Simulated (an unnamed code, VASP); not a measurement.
**SnSeS in VASP and in the unnamed code**

The input INCAR:

```
SYSTEM = SnSeS
PREC     = Accurate       ! precision mode
ENCUT    = 400            ! plane-wave cutoff, eV
EDIFF    = 1E-6           ! SCF threshold, eV
ISMEAR   = 0              ! smearing method
SIGMA    = 0.05           ! smearing width, eV
LREAL    = .FALSE.        ! projectors in reciprocal space
LASPH    = .TRUE.         ! aspherical terms in the spheres
NELM     = 120            ! most SCF steps
ALGO     = Normal         ! electronic algorithm
ISIF     = 2              ! what is computed and relaxed
LWAVE    = .FALSE.        ! write WAVECAR
LCHARG   = .FALSE.        ! write CHGCAR
LDIPOL   = .TRUE.       
IDIPOL   = 3            
DIPOL    = 0.5 0.5 0.302
GGA      = PE             ! functional
IVDW     = 12             ! dispersion correction
NBANDS   = 20             ! bands
GGA_COMPAT= .FALSE.      
NELMDL   = -8
```

Contents of KPOINTS:

```
Automatic mesh
0
G
  9 9 1
  0 0 0
```

Contents of POSCAR:

```
SnSeS
1.0
    3.6702597330      0.0000000000      0.0000000000
   -1.8351298665      3.1785381672      0.0000000000
    0.0000000000      0.0000000000     18.8330044579
Sn S Se
1 1 1
Direct
    0.0000000000      0.0000000000      0.3051437593
    0.3333333333      0.6666666667      0.3893698679
    0.3333333333      0.6666666667      0.2123930894
```

Input for the unnamed code:

```yaml
crystal:
  lattice:
    - [3.670259733, 0.0, 0.0]
    - [-1.8351298665, 3.1785381672, 0.0]
    - [0.0, 0.0, 18.8330044579]
  atoms:
    - { symbol: Sn, position: [0.0, 0.0, 0.3051437593] }
    - { symbol: S, position: [0.3333333333, 0.6666666667, 0.3893698679] }
    - { symbol: Se, position: [0.3333333333, 0.6666666667, 0.2123930894] }
basis:
  ecutwfc: 420
kpoints:
  mp_grid: { grid: [9, 9, 1] }
hamiltonian:
  xc: pbe
  dispersion: d3bj
scf:
  occupations: { method: gaussian, width: 0.05 }
output:
  forces: true
  eigenvalues: true
efield:
  axis: 3
  dipole_correction: true
  ramp_width: 0.04
```

Alike in both runs: task single point; functional PBE; dispersion D3(BJ); k mesh 9 × 9 × 1; occupations gaussian, width 0.05 eV; no spin polarisation.

|  | VASP | unnamed code |
| --- | --- | --- |
| version | VASP 6.6.1 | unnamed code |
| potentials or method | VASP PAW PBE potentials, release 64 (Sn_d, S, Se), cutoff 400 eV | scalar-relativistic, plane waves, PAW |
| valence electrons in the cell | 26 | 36 |

```csv
,VASP,unnamed code,unnamed code less VASP
gap on the k mesh at the Fermi level (eV),0.23,0.24,+0.004
least direct gap on the mesh (eV),0.61,0.61,-0.001
rms of the force components (eV/Å),0.004,0.003,-0.0013
```

Atom by atom the forces differ by 0.006 eV/Å (rms over components). VASP's potentials hold 26 valence electrons a cell and the unnamed code's 36, so a difference there can come from the potentials and not from the codes.

How long it took:

- unnamed code: 7.7 s of wall time on 1 thread of an Arm Neoverse N1, started by `dft run input.yaml --threads 1 --pin off --max-ram 3072MiB --backend cpu --events-out ev --progress --plain --runs-dir out`.

Each time is that of a single run on a host shared with other jobs, which can slow it. A time includes anything else that the run computed. The unnamed code was a development build.
